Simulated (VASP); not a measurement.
# NaF (Fm-3m) in VASP: further runs

Aim: see how the results for NaF move with the level of theory and the settings. Levels: PBE-based screened hybrid with 35 % exact exchange, PBE. Tasks: single point.

Everything below comes from runs of VASP 6.6.1. Logs are shortened: lines on timing, memory, paths and dates and some standing lists are left out, and cuts for length are marked.

### 1 The cell of the first run

The structure is cubic, space group Fm-3m (No. 225). Conventional cell: a = 4.594 Å, b = 4.594 Å, c = 4.594 Å, α = 90.00°, β = 90.00°, γ = 90.00°. Within 3.0 Å of Na (site symmetry m-3m) lie 6 F at 2.30 Å. F (site symmetry m-3m) has 6 Na at 2.30 Å within 3.0 Å.

### 2 Single point, PBE-based screened hybrid with 35 % exact exchange

File POSCAR:

```
NaF
1.0
    0.0000000000      2.2972417931      2.2972417931
    2.2972417931      0.0000000000      2.2972417931
    2.2972417931      2.2972417931      0.0000000000
Na F
1 1
Direct
    0.0000000000      0.0000000000      0.0000000000
    0.5000000000      0.5000000000      0.5000000000
```

File INCAR.step1:

```
PREC = Accurate ; ENCUT = 520
EDIFF = 1E-5 ; ISMEAR = 0
SIGMA = 0.01 ; LREAL = False
LASPH = True ; NELM = 120
ALGO = Normal ; ISIF = 2
LWAVE = True ; NBANDS = 14
GGA = PE ; GGA_COMPAT = False
```

File INCAR.step2:

```
PREC = Accurate ; ENCUT = 520
EDIFF = 1E-6 ; ISMEAR = 0
SIGMA = 0.01 ; LREAL = False
LASPH = True ; NELM = 120
ALGO = Normal ; ISIF = 2
LWAVE = False ; LCHARG = True
GGA = PE ; LHFCALC = True
AEXX = 0.35 ; HFSCREEN = 0.5
PRECFOCK = Normal ; LELF = True
LVHAR = True ; NBANDS = 14
ISTART = 1 ; GGA_COMPAT = False
```

File KPOINTS:

```
regular mesh
0
Gamma
  4 4 4
```

Potentials or basis: VASP PAW PBE potentials, release 64 (Na_pv, F).

Launch:

```bash
> cat potpaw_PBE.64/Na_pv/POTCAR potpaw_PBE.64/F/POTCAR > POTCAR
> cp INCAR.step1 INCAR
> mpirun -np 1 vasp_std > vasp.out
> cp INCAR.step2 INCAR
> mpirun -np 1 vasp_std > vasp.out
```

OUTCAR:

```text
PREC = Accurate
   ENCUT = 520
   EDIFF = 1E-6
   ISMEAR = 0
   LREAL = False
   LASPH = True
   NELM = 120
   ISIF = 2
   GGA = PE
   LHFCALC = True
   AEXX = 0.35
   HFSCREEN = 0.5
   PRECFOCK = Normal
   ISTART = 1

 ion  position               nearest neighbor table
   1  0.000  0.000  0.000-   2 2.30   2 2.30   2 2.30   2 2.30   2 2.30   2 2.30
   2  0.500  0.500  0.500-   1 2.30   1 2.30   1 2.30   1 2.30   1 2.30   1 2.30

  LATTYP: Found a face centered cubic cell.
 ALAT       =     4.5944835862

  Lattice vectors:

 A1 = (   0.0000000000,   2.2972417931,   2.2972417931)
 A2 = (   2.2972417931,   0.0000000000,   2.2972417931)
 A3 = (   2.2972417931,   2.2972417931,   0.0000000000)

Analysis of symmetry for initial positions (statically):
=====================================================================
 Subroutine PRICEL returns:
 Original cell was already a primitive cell.

 Routine SETGRP: Setting up the symmetry group for a
 face centered cubic supercell.

 Subroutine GETGRP returns: Found 48 space group operations
 (whereof 48 operations were pure point group operations)
 out of a pool of 48 trial point group operations.

The static configuration has the point symmetry O_h .

Analysis of symmetry for dynamics (positions and initial velocities):
=====================================================================
 Subroutine PRICEL returns:
 Original cell was already a primitive cell.

 Routine SETGRP: Setting up the symmetry group for a
 face centered cubic supercell.

 Subroutine GETGRP returns: Found 48 space group operations
 (whereof 48 operations were pure point group operations)
 out of a pool of 48 trial point group operations.

The dynamic configuration has the point symmetry O_h .

 Subroutine INISYM returns: Found 48 space group operations
 (whereof 48 operations are pure point group operations),
 and found     1 'primitive' translations

----------------------------------------------------------------------------------------

                                     Primitive cell

  volume of cell :      24.2466

  direct lattice vectors                    reciprocal lattice vectors
     0.000000000  2.297241793  2.297241793    -0.217652317  0.217652317  0.217652317
     2.297241793  0.000000000  2.297241793     0.217652317 -0.217652317  0.217652317
     2.297241793  2.297241793  0.000000000     0.217652317  0.217652317 -0.217652317

  length of vectors
     3.248790500  3.248790500  3.248790500     0.376984872  0.376984872  0.376984872

  position of ions in fractional coordinates (direct lattice)
     0.000000000  0.000000000  0.000000000
     0.500000000  0.500000000  0.500000000

  ion indices of the primitive-cell ions
   primitive index   ion index
                 1           1
                 2           2

----------------------------------------------------------------------------------------

 KPOINTS: regular mesh

Automatic generation of k-mesh.
 Grid dimensions read from file:
 generate k-points for:    4    4    4

 Generating k-lattice:

  Cartesian coordinates                     Fractional coordinates (reciprocal lattice)
    -0.054413079  0.054413079  0.054413079     0.250000000  0.000000000  0.000000000
     0.054413079 -0.054413079  0.054413079     0.000000000  0.250000000  0.000000000
     0.054413079  0.054413079 -0.054413079     0.000000000  0.000000000  0.250000000

  Length of vectors
     0.094246218  0.094246218  0.094246218

  Shift w.r.t. Gamma in fractional coordinates (k-lattice)
     0.000000000  0.000000000  0.000000000

 Subroutine IBZKPT returns following result:
 ===========================================

 Found      8 irreducible k-points:

 Following reciprocal coordinates:
            Coordinates               Weight
  0.000000  0.000000  0.000000      1.000000
  0.250000  0.000000  0.000000      8.000000
  0.500000  0.000000  0.000000      4.000000
  0.250000  0.250000  0.000000      6.000000
  0.500000  0.250000  0.000000     24.000000
 -0.250000  0.250000  0.000000     12.000000
  0.500000  0.500000  0.000000      3.000000
 -0.250000  0.500000  0.250000      6.000000
   k-points           NKPTS =      8   k-points in BZ     NKDIM =     64   number of bands    NBANDS=     14
   number of dos      NEDOS =    301   number of ions     NIONS =      2
   total plane-waves  NPLWV =  13824
   dimension x,y,z NGX =    24 NGY =   24 NGZ =   24
   dimension x,y,z NGXF=    48 NGYF=   48 NGZF=   48
   ions per type =               1   1
   NGX,Y,Z   is equivalent  to a cutoff of  12.28, 12.28, 12.28 a.u.
   NGXF,Y,Z  is equivalent  to a cutoff of  24.56, 24.56, 24.56 a.u.
 SYSTEM =  unknown system
   PREC   = accura    normal or accurate (medium, high low for compatibility)
   ISTART =      1    job   : 0-new  1-cont  2-samecut
   ICHARG =      0    charge: 1-file 2-atom 10-const
   ISPIN  =      1    spin polarized calculation?
   LNONCOLLINEAR =      F non collinear calculations
   LSORBIT =      F    spin-orbit coupling
   LASPH  =      T    aspherical Exc in radial PAW
   ENCUT  =  520.0 eV  38.22 Ry    6.18 a.u.   6.04  6.04  6.04*2*pi/ulx,y,z
   NELM   =    120;   NELMIN=  2; NELMDL=  0     # of ELM steps
   EDIFF  = 0.1E-05   stopping-criterion for ELM
   LREAL  =      F    real-space projection
   EDIFFG = 0.1E-04   stopping-criterion for IOM
   NSW    =      0    number of steps for IOM
   IBRION =     -1    ionic relax: 0-MD 1-quasi-New 2-CG
   NFREE  =      0    steps in history (QN), initial steepest desc. (CG)
   ISIF   =      2    stress and relaxation
   ISYM   =      3    0-nonsym 1-usesym 2-fastsym
   POTIM  = 0.5000    time-step for ionic-motion
   TEBEG  =    0.0;   TEEND  =   0.0 temperature during run
   PSTRESS=    0.0 pullay stress
   NELECT =      14.0000    total number of electrons
   NUPDOWN=      -1.0000    fix difference up-down
   EMIN   =  10.00;   EMAX   =-10.00  energy-range for DOS
   EFERMI =   0.00;   METHOD = LEGACY
   ISMEAR =     0;   SIGMA  =   0.01  broadening in eV -4-tet -1-fermi 0-gaus
   EFERMI_NEDOS =   21; number of points for ismear=-14 and -15
   IALGO  =     38    algorithm
   IMIX   =      1    mixing-type and parameters
     AMIX     =   0.40;   BMIX     =  1.00
     AMIX_MAG =   1.60;   BMIX_MAG =  1.00
  volume/ion in A,a.u.               =      12.12        81.81
  Fermi-wavevector in a.u.,A,eV,Ry     =   1.363225  2.576121 25.284819  1.858382
  Thomas-Fermi vector in A             =   2.489646
   LORBIT       =      0    0 simple, 1 ext, 2 COOP (PROOUT), +10 PAW based schemes
   GGA     = PE    functional components
   LHFCALC =     T    Hartree Fock is set to
   PRECFOCK=normal    Normal, Fast or Accurate (Low or Medium for compatibility)
   ENCUT4O =  -1.0   cutoff for four orbital integrals eV
   NKREDX  =     1    reduce k-point grid by
   NKREDY  =     1    reduce k-point grid by
   NKREDZ  =     1    reduce k-point grid by
   AEXX    =    0.3500 exact exchange contribution
   HFSCREEN=    0.5000 screening length (either q_TF or 0.3 A-1)
   HFSCREENC=   0.5000 screening length for correlation (either q_TF or 0.3 A-1)
   ENCUTFOCK=  -1.0 apply spherical cutoff to Coloumb kernel
   IVDW    =     0    specifies the selected vdW correction
   LEPSILON=     F    determine dielectric tensor
   LRPA    =     F    only Hartree local field effects (RPA)
 non-spin polarized calculation
 Gauss-broadening in eV      SIGMA  =   0.01
  energy-cutoff  :      520.00
  volume of cell :       24.25
 maximum number of plane-waves:       656
  NGX = 20; NGY = 20; NGZ = 20

 number of electron      13.9999992 magnetization

 Free energy of the ion-electron system (eV)
  ---------------------------------------------------
  ext. energy  EPLUGINS =         0.00000000
  ---------------------------------------------------
  free energy    TOTEN  =       -10.28000701 eV

  energy without entropy =      -10.28000701  energy(sigma->0) =      -10.28000701

 E-fermi :  -3.5618     XC(G=0):  -7.5276

 val. band max:       -3.6610434329   @ k =   0.0000   0.0000   0.0000
 cond. band min:       4.7398165740   @ k =   0.0000   0.0000   0.0000
 fundamental gap:      8.4008600070
 Fermi energy:        -3.5618161621

 k-point     1 :       0.0000    0.0000    0.0000
  band No.  band energies     occupation
      1     -24.9013      2.00000
      2     -24.3944      2.00000
      3     -24.3944      2.00000
      4     -24.3944      2.00000
      5      -3.6610      2.00000
      6      -3.6610      2.00000
      7      -3.6610      2.00000
      8       4.7398      0.00000
      9      17.6841      0.00000
     10      17.6841      0.00000
     11      17.6841      0.00000
     12      20.4059      0.00000
     13      23.0404      0.00000
     14      23.0404      0.00000

 k-point     2 :       0.2500    0.0000    0.0000
  band No.  band energies     occupation
      1     -25.2564      2.00000
      2     -24.3996      2.00000
      3     -24.3996      2.00000
      4     -23.9593      2.00000
      5      -4.5523      2.00000
      6      -3.7985      2.00000
      7      -3.7985      2.00000
      8       6.6456      0.00000
      9      13.7692      0.00000
     10      18.5303      0.00000
     11      18.5303      0.00000
     12      21.7937      0.00000
     13      21.7937      0.00000
     14      23.4059      0.00000
[... 71 lines left out ...]
      1     -24.6331      2.00000
      2     -24.5307      2.00000
      3     -24.4467      2.00000
      4     -24.4467      2.00000
      5      -4.9724      2.00000
      6      -4.0897      2.00000
      7      -4.0897      2.00000
      8      11.7400      0.00000
      9      11.8585      0.00000
     10      12.3519      0.00000
     11      18.8664      0.00000
     12      18.8664      0.00000
     13      23.2111      0.00000
     14      28.0375      0.00000

 k-point     8 :      -0.2500    0.5000    0.2500
  band No.  band energies     occupation
      1     -25.0329      2.00000
      2     -24.4883      2.00000
      3     -24.4883      2.00000
      4     -24.0085      2.00000
      5      -4.5616      2.00000
      6      -4.5616      2.00000
      7      -4.2578      2.00000
      8      11.8283      0.00000
      9      11.8283      0.00000
     10      14.0410      0.00000
     11      15.7969      0.00000
     12      22.4969      0.00000
     13      22.4969      0.00000
     14      26.1616      0.00000

------------------------ aborting loop because EDIFF is reached ----------------------------------------

  FORCE on cell =-STRESS in cart. coord.  units (eV):
  Direction    XX          YY          ZZ          XY          YZ          ZX
  --------------------------------------------------------------------------------------
  -------------------------------------------------------------------------------------
  Total        0.1616403      0.1616403      0.1616403      0.0000000      0.0000000     -0.0000000
  in kB       10.6809572     10.6809572     10.6809572      0.0000000      0.0000000     -0.0000000
  external PRESSURE =      10.6809572 kB  Pullay stress =       0.0000000 kB

 VOLUME and BASIS-vectors are now :
 -----------------------------------------------------------------------------
  energy-cutoff  :      520.00
  volume of cell :       24.25
      direct lattice vectors                 reciprocal lattice vectors
     0.000000000  2.297241793  2.297241793    -0.217652317  0.217652317  0.217652317
     2.297241793  0.000000000  2.297241793     0.217652317 -0.217652317  0.217652317
     2.297241793  2.297241793  0.000000000     0.217652317  0.217652317 -0.217652317

 POSITION                                       TOTAL-FORCE (eV/Angst)
 -----------------------------------------------------------------------------------
      0.00000      0.00000      0.00000        -0.000000     -0.000000     -0.000000
      2.29724      2.29724      2.29724         0.000000      0.000000      0.000000
 -----------------------------------------------------------------------------------
    total drift:                               -0.000003     -0.000005     -0.000005

  FREE ENERGIE OF THE ION-ELECTRON SYSTEM (eV)
  ---------------------------------------------------
  free  energy   TOTEN  =       -10.2800070073 eV

  energy  without entropy=      -10.2800070073  energy(sigma->0) =      -10.28000701
```

It took 2.4 min on 1 thread of Intel Xeon 8481C, shared host; peak memory 0.23 GiB.

Results:

```
Free energy            : -10.2800 eV
Pressure               : 1.1 GPa
Band gap on the k mesh : 8.40 eV
```

Caveat: the k points lie up to 0.59 Å⁻¹ apart; the PAW data sets were made with another functional, which shifts forces and pressure a little.

### 3 Single point, PBE

File INCAR:

```
SYSTEM = NaF
PREC = Accurate
ENCUT = 600
EDIFF = 1E-6
ISMEAR = -1
SIGMA = 0.001
LREAL = .FALSE.
LASPH = .TRUE.
NELM = 120
ALGO = Normal
ISIF = 2
LWAVE = .FALSE.
LCHARG = .FALSE.
GGA = PE
NBANDS = 14
GGA_COMPAT = .FALSE.
```

File KPOINTS:

```
regular mesh
0
G
  6 6 6
  0 0 0
```

POSCAR is that of step 2.

Potentials or basis: VASP PAW PBE potentials, release 64 (Na_pv, F).

Launch:

```bash
> cat potpaw_PBE.64/Na_pv/POTCAR potpaw_PBE.64/F/POTCAR > POTCAR
> mpirun -np 1 vasp_std > vasp.out
```

It took 9.9 s on 1 thread of Intel Xeon 8481C, shared host; peak memory 0.14 GiB.

It converged, with:

```yaml
Free_energy: -8.5514 eV
Pressure: 3.4 GPa
Band_gap_on_the_k_mesh: 6.44 eV
```

Levels at points of the mesh, in eV from the valence-band top:
```tsv
k point	band 5	band 6	band 7	band 8	band 9	band 10
(0.00, 0.00, 0.00)	0.00	0.00	0.00	6.44	19.16	19.16
(0.50, 0.00, 0.00)	-1.64	-0.27	-0.27	10.94	12.69	20.39
(0.50, 0.50, 0.00)	-1.31	-0.42	-0.42	13.37	13.40	13.86
```

Caveat: the cell stands under pressure.
